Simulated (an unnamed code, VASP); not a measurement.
## One calculation of Nb3B5, two programs

```
CELL_PARAMETERS angstrom
3.12209 -0.00008 -0.00004
-1.56111 2.70360 0.00011
-0.00021 0.00043 9.63508
ATOMIC_POSITIONS crystal
Nb 0.99999 0.00002 0.15762
Nb 0.00006 0.99998 0.84238
Nb 0.00000 0.00000 0.50000
B 0.33325 0.66669 0.00000
B 0.33331 0.66667 0.32931
B 0.66665 0.33335 0.32389
B 0.33337 0.66664 0.67073
B 0.66670 0.33331 0.67607
```

Change from the starting cell: cell x1, atoms moved at random (sigma 0.05 Å) and cell strained at random (1.5 %), then relaxed without symmetry.

Alike in both runs: functional PBE; k mesh 12 × 12 × 2; occupations gaussian, width 0.2 eV; no spin polarisation.

The unnamed code relaxed the structure, and its values are those at the end. VASP's run is a single point on that final structure, the one shown.

```csv
,VASP,unnamed code
version,VASP 6.6.1,unnamed code
potentials or method,"VASP PAW PBE potentials, release 64 (Nb_sv, B)","scalar-relativistic, plane waves, PAW"
plane-wave cutoff (eV),520,420
valence electrons in the cell,54,54
```

|  | VASP | unnamed code | unnamed code less VASP |
| --- | --- | --- | --- |
| gap on the k mesh at the Fermi level (eV) | none | none | - |
| pressure (GPa) | -0.3 | 0.1 | +0.34 |
| rms of the force components (eV/Å) | 0.008 | 0.006 | -0.0021 |

A gap of «none» marks a metal or a gap that the smearing closes.

Run times:

- unnamed code: 184 s of wall time on 1 thread of an Intel Xeon Platinum 8175M (Skylake/Cascade Lake), started by `dft run input.yaml --threads 1 --pin off --max-ram 2560MiB --backend cpu --events-out ev --progress --plain --runs-dir out`.

Each time is that of a single run on a host shared with other jobs, which can slow it. The unnamed code's time covers its whole relaxation, of 5 steps. The unnamed code was a development build. These times show the scale of the cost.
